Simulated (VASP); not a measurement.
# CoMo (P-6m2) in VASP: notebook

Runs on CoMo. Level: LDA. Tasks: single point.

All numbers are computed with VASP 6.6.1; they aren't measurements. Logs are shortened: lines on timing, memory, paths and dates and some standing lists are left out, and cuts for length are marked.

## Step 1: The cell of the first run

It takes space group P-6m2 (No. 187, hexagonal). Conventional cell: a = 2.695 Å, b = 2.695 Å, c = 4.184 Å, α = 90.00°, β = 90.00°, γ = 120.00°. Co (site symmetry -6m2) has 6 Mo at 2.61 Å and 6 Co at 2.69 Å within 3.4 Å. Mo (site symmetry -6m2) has 6 Co at 2.61 Å and 6 Mo at 2.69 Å within 3.4 Å.

## Step 2: Single point, LDA, collinear spin, zero start

The input, INCAR:

```
SYSTEM = CoMo
PREC = Accurate ; ENCUT = 690
EDIFF = 1E-6 ; ISMEAR = -1
SIGMA = 0.05 ; LREAL = .False.
LASPH = .True. ; NELM = 200
ALGO = Normal ; ISIF = 2
LWAVE = .False. ; LCHARG = .False.
ISPIN = 2 ; MAGMOM = 0 0
LORBIT = 11 ; NUPDOWN = 0.0
LMAXMIX = 4 ; GGA = CA
NBANDS = 26 ; GGA_COMPAT = .False.
```

The input, KPOINTS:

```
Automatic mesh
0
Gamma
  14 14 8
  0 0 0
```

The input, POSCAR:

```
CoMo
1.0
    2.6949279053      0.0000000000      0.0000000000
   -1.3474639526      2.3338760273      0.0000000000
    0.0000000000      0.0000000000      4.1836180000
Co Mo
1 1
Direct
    0.6666666667      0.3333333333      0.5000000000
    0.3333333333      0.6666666667      0.0000000000
```

Potentials or basis: VASP PAW LDA potentials, release 64 (Co_sv, Mo_sv).

Launch:

```
> cat potpaw_LDA.64/Co_sv/POTCAR potpaw_LDA.64/Mo_sv/POTCAR > POTCAR
> mpirun -np 1 vasp_std > vasp.out
```

OUTCAR:

```text
SYSTEM = CoMo
   PREC = Accurate
   ENCUT = 690
   EDIFF = 1E-6
   ISMEAR = -1
   LREAL = .False.
   LASPH = .True.
   NELM = 200
   ISIF = 2
   ISPIN = 2
   LORBIT = 11
   NUPDOWN = 0.0
   GGA = CA

 ion  position               nearest neighbor table
   1  0.667  0.333  0.500-   2 2.61   2 2.61   2 2.61   2 2.61   2 2.61   2 2.61
   2  0.333  0.667  0.000-   1 2.61   1 2.61   1 2.61   1 2.61   1 2.61   1 2.61

  LATTYP: Found a hexagonal cell.
 ALAT       =     2.6949279053
 C/A-ratio  =     1.5524044231

  Lattice vectors:

 A1 = (   2.6949279053,   0.0000000000,   0.0000000000)
 A2 = (  -1.3474639526,   2.3338760273,   0.0000000000)
 A3 = (   0.0000000000,   0.0000000000,   4.1836180000)

Analysis of symmetry for initial positions (statically):
=====================================================================
 Subroutine PRICEL returns:
 Original cell was already a primitive cell.

 Routine SETGRP: Setting up the symmetry group for a
 hexagonal supercell.

 Subroutine GETGRP returns: Found 12 space group operations
 (whereof 12 operations were pure point group operations)
 out of a pool of 24 trial point group operations.

The static configuration has the point symmetry D_3h.

Analysis of symmetry for dynamics (positions and initial velocities):
=====================================================================
 Subroutine PRICEL returns:
 Original cell was already a primitive cell.

 Routine SETGRP: Setting up the symmetry group for a
 hexagonal supercell.

 Subroutine GETGRP returns: Found 12 space group operations
 (whereof 12 operations were pure point group operations)
 out of a pool of 24 trial point group operations.

The dynamic configuration has the point symmetry D_3h.

Analysis of structural, dynamic, and magnetic symmetry:
=====================================================================
 Subroutine PRICEL returns:
 Original cell was already a primitive cell.

 Routine SETGRP: Setting up the symmetry group for a
 hexagonal supercell.

 Subroutine GETGRP returns: Found 12 space group operations
 (whereof 12 operations were pure point group operations)
 out of a pool of 24 trial point group operations.

The overall configuration has the point symmetry D_3h.

 Subroutine INISYM returns: Found 12 space group operations
 (whereof 12 operations are pure point group operations),
 and found     1 'primitive' translations

----------------------------------------------------------------------------------------

                                     Primitive cell

  volume of cell :      26.3134

[... 113 lines left out ...]
   GGA     = CA    functional components
   LHFCALC =     F    Hartree Fock is set to
   AEXX    =    0.0000 exact exchange contribution
   IVDW    =     0    specifies the selected vdW correction
   LEPSILON=     F    determine dielectric tensor
   LRPA    =     F    only Hartree local field effects (RPA)
 spin polarized calculation
  energy-cutoff  :      690.00
  volume of cell :       26.31
 maximum number of plane-waves:      1098
 NGX is ok and might be reduce to    24
   NGX = 11   NGY = 11   NGZ = 17

 number of electron      30.9999975 magnetization      -0.0000000

 number of electron      30.9999975 magnetization       0.0000000

 Free energy of the ion-electron system (eV)
  ---------------------------------------------------
  ext. energy  EPLUGINS =         0.00000000
  ---------------------------------------------------
  free energy    TOTEN  =       -19.95304248 eV

  energy without entropy =      -19.93024543  energy(sigma->0) =      -19.94164395

 E-fermi :  11.8997     XC(G=0): -13.9080

 val. band max:       11.8833478051   @ k =   0.4286   0.0714   0.2500
 cond. band min:      11.9015893450   @ k =   0.2857   0.2143   0.3750
 fundamental gap:      0.0182415400
 Fermi energy:        11.8996572985

 spin component 1

 k-point     1 :       0.0000    0.0000    0.0000
  band No.  band energies     occupation
      1     -81.8602      1.00000
      2     -48.5939      1.00000
      3     -45.8344      1.00000
      4     -45.5901      1.00000
      5     -45.5901      1.00000
      6     -22.9098      1.00000
[... 685 lines left out ...]
     25      28.3552      0.00000
     26      28.4995      0.00000

 [... further k-points ...]

 spin component 2

 k-point     1 :       0.0000    0.0000    0.0000
  band No.  band energies     occupation
      1     -81.8602      1.00000
      2     -48.5939      1.00000
      3     -45.8344      1.00000
      4     -45.5901      1.00000
      5     -45.5901      1.00000
      6     -22.9098      1.00000
[... 685 lines left out ...]
     25      28.3552      0.00000
     26      28.4995      0.00000

 [... further k-points ...]

------------------------ aborting loop because EDIFF is reached ----------------------------------------

  FORCE on cell =-STRESS in cart. coord.  units (eV):
  Direction    XX          YY          ZZ          XY          YZ          ZX
  --------------------------------------------------------------------------------------
  -------------------------------------------------------------------------------------
  Total       -2.0720992     -2.0720992     -2.1459376     -0.0000000     -0.0000000     -0.0000000
  in kB     -126.1665320   -126.1665320   -130.6624246     -0.0000000     -0.0000000     -0.0000000
  external PRESSURE =    -127.6651629 kB  Pullay stress =       0.0000000 kB

 VOLUME and BASIS-vectors are now :
 -----------------------------------------------------------------------------
  energy-cutoff  :      690.00
  volume of cell :       26.31
      direct lattice vectors                 reciprocal lattice vectors
     2.694927905  0.000000000  0.000000000     0.371067440  0.214235887  0.000000000
    -1.347463953  2.333876027  0.000000000     0.000000000  0.428471773  0.000000000
     0.000000000  0.000000000  4.183618000     0.000000000  0.000000000  0.239027559

 POSITION                                       TOTAL-FORCE (eV/Angst)
 -----------------------------------------------------------------------------------
      1.34746      0.77796      2.09181         0.000000      0.000000      0.000000
     -0.00000      1.55592      0.00000        -0.000000     -0.000000      0.000000
 -----------------------------------------------------------------------------------
    total drift:                               -0.000000      0.000000      0.000000

  FREE ENERGIE OF THE ION-ELECTRON SYSTEM (eV)
  ---------------------------------------------------
  free  energy   TOTEN  =       -19.9530424764 eV

  energy  without entropy=      -19.9302454250  energy(sigma->0) =      -19.94164395

 total charge

# of ion       s       p       d       tot
------------------------------------------
    1        2.240   6.108   6.742  15.091
    2        2.413   6.200   4.012  12.625
--------------------------------------------------
tot          4.653  12.309  10.754  27.715

 magnetization (x)

# of ion       s       p       d       tot
------------------------------------------
    1       -0.000  -0.000   0.000  -0.000
    2       -0.000  -0.000   0.000   0.000
--------------------------------------------------
tot         -0.000  -0.000   0.000  -0.000
```

OSZICAR:

```text
N       E                     dE             d eps       ncg     rms          rms(c)
DAV:   1     0.458483504457E+03    0.45848E+03   -0.21008E+04 17024   0.352E+03
DAV:   2    -0.377225089454E+01   -0.46226E+03   -0.43829E+03 18760   0.899E+02
DAV:   3    -0.225007621496E+02   -0.18729E+02   -0.18149E+02 18494   0.168E+02
DAV:   4    -0.227079306185E+02   -0.20717E+00   -0.20693E+00 17734   0.155E+01
DAV:   5    -0.227153243182E+02   -0.73937E-02   -0.73934E-02 17140   0.278E+00    0.247E+01
DAV:   6    -0.389735673330E+02   -0.16258E+02   -0.84422E+01 15472   0.171E+02    0.570E+01
DAV:   7    -0.212639137562E+02    0.17710E+02   -0.18257E+01 16044   0.964E+01    0.143E+01
DAV:   8    -0.204078084811E+02    0.85611E+00   -0.72391E+00 20630   0.436E+01    0.875E+00
DAV:   9    -0.199788828372E+02    0.42893E+00   -0.11753E+00 20710   0.147E+01    0.246E+00
DAV:  10    -0.199646191155E+02    0.14264E-01   -0.37464E-02 15860   0.182E+00    0.184E+00
DAV:  11    -0.199531629566E+02    0.11456E-01   -0.17556E-02 16788   0.232E+00    0.506E-01
DAV:  12    -0.199548338085E+02   -0.16709E-02   -0.28978E-03 18852   0.808E-01    0.607E-01
DAV:  13    -0.199531247434E+02    0.17091E-02   -0.18725E-03 18706   0.639E-01    0.179E-01
DAV:  14    -0.199530639854E+02    0.60758E-04   -0.97944E-05 18658   0.784E-02    0.883E-02
DAV:  15    -0.199530448952E+02    0.19090E-04   -0.15212E-05 16968   0.477E-02    0.346E-02
DAV:  16    -0.199530424934E+02    0.24018E-05   -0.23089E-06  7460   0.214E-02    0.125E-02
DAV:  17    -0.199530424764E+02    0.17010E-07   -0.67603E-07  7140   0.118E-02
   1 F= -.19953042E+02 E0= -.19941644E+02  d E =-.227971E-01  mag=     0.0000
```

It took 2 min on 1 thread of Intel Xeon Platinum 8488C (Sapphire Rapids), shared host; peak memory 0.29 GiB.

Results:

```yaml
Free_energy: -19.9530 eV
Pressure: -12.8 GPa
Net_moment: 0.00 μB per cell
Valence_electrons_inside_the_program's_atomic_spheres: Co 15.09; Mo 12.62
```

Caveat: the cell stands under tension; the total moment is fixed, so each spin has its own Fermi level.

## Step 3: Single point, LDA

The input, INCAR:

```
SYSTEM = CoMo
ALGO = Normal ; EDIFF = 1E-6
ENCUT = 690 ; GGA_COMPAT = .False.
ISIF = 2 ; ISMEAR = -1
LASPH = .True. ; LCHARG = .False.
LREAL = .False. ; LWAVE = .False.
NBANDS = 22 ; NELM = 120
PREC = Accurate ; SIGMA = 0.05
```

The input, KPOINTS:

```
k-points
0
Gamma
  14 14 8
  0 0 0
```

POSCAR is that of step 2.

Potentials or basis: VASP PAW LDA potentials, release 64 (Co_sv, Mo_sv).

Launch:

```
> cat potpaw_LDA.64/Co_sv/POTCAR potpaw_LDA.64/Mo_sv/POTCAR > POTCAR
> mpirun -np 1 vasp_std > vasp.out
```

Run time: 93 s. Hardware: 1 thread of Intel Xeon Platinum 8259CL at 2.50GHz (Skylake/Cascade Lake), shared host; peak memory 0.22 GiB.

It converged, with:

```yaml
Free_energy: -19.9530 eV
Pressure: -12.8 GPa
Band_gap_on_the_k_mesh: zero (an odd number of electrons rules out a gap without spin polarisation)
```

Stress tensor (GPa, compression positive):
```
-12.68   0.00   0.00
  0.00 -12.68   0.00
  0.00   0.00 -13.12
```

Levels at points of the mesh, in eV from the Fermi level:
| k point | band 12 | band 13 | band 14 | band 15 | band 16 | band 17 | band 18 | band 19 | band 20 | band 21 |
| --- | --- | --- | --- | --- | --- | --- | --- | --- | --- | --- |
| (0.00, 0.00, 0.00) | -1.41 | -1.23 | -0.94 | -0.94 | -0.46 | -0.46 | 1.49 | 2.89 | 2.89 | 10.31 |
| (0.50, 0.00, 0.00) | -1.82 | -1.46 | -1.13 | -0.73 | 0.12 | 2.71 | 2.83 | 4.97 | 7.36 | 10.26 |
| (0.00, 0.00, 0.50) | -1.55 | -1.55 | -1.53 | -1.53 | -1.52 | 0.45 | 0.45 | 2.84 | 2.84 | 13.50 |
| (0.50, 0.00, 0.50) | -2.54 | -1.00 | -0.21 | 0.07 | 1.20 | 1.96 | 2.15 | 4.17 | 4.98 | 8.81 |

Caveat: the cell stands under tension; the run has no spin polarisation. Spin polarisation is off, so any magnetic state and its effect on volume and gap are missing.
